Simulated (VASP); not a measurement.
Wanted: the native input for a VASP 6.6.1 run.

| Quantity | Value |
| --- | --- |
| Task | single point |
| Functional | PBEsol |
| Potentials or basis | VASP PAW PBE potentials, release 64 (Li_sv, Rh_pv) |
| Cutoff | 750 eV |
| k mesh | 7 × 7 × 7 |
| Occupations | methfessel-paxton, width 0.1 eV |
| Spin | no spin polarisation |
| Dipole correction | no |
| Further INCAR settings | ALGO = Normal; EDIFF = 1e-06; NBANDS = 20 |

The structure of Li3Rh lies in POSCAR:

```
Li3Rh
1.0
    0.0000000000      2.9736038611      2.9736038611
    2.9736038611      0.0000000000      2.9736038611
    2.9736038611      2.9736038611      0.0000000000
Li Rh
3 1
Direct
    0.2500000000      0.2500000000      0.2500000000
    0.7500000000      0.7500000000      0.7500000000
    0.5000000000      0.5000000000      0.5000000000
    0.0000000000      0.0000000000      0.0000000000
```

The input as run:

INCAR

```
PREC = Accurate
ENCUT = 750
EDIFF = 1E-6
ISMEAR = 1
SIGMA = 0.1
LREAL = False
LASPH = True
NELM = 120
ALGO = Normal
ISIF = 2
LWAVE = False
LCHARG = False
GGA = PS
NBANDS = 20
GGA_COMPAT = False
```

KPOINTS

```
Automatic mesh
0
Gamma
  7 7 7
```

Potentials or basis: VASP PAW PBE potentials, release 64 (Li_sv, Rh_pv).

Run with:

```sh
$ cat potpaw_PBE.64/Li_sv/POTCAR potpaw_PBE.64/Rh_pv/POTCAR > POTCAR
$ mpirun -np 1 vasp_std > vasp.out
```

It gave:

| Item | Value |
| --- | --- |
| Pressure | -0.1 GPa |

Caveat: the PAW data sets were made with another functional, which shifts forces and pressure a little.

Wall time 50 s on 1 thread of Intel Xeon 8481C (shared host), peak memory 0.25 GiB.
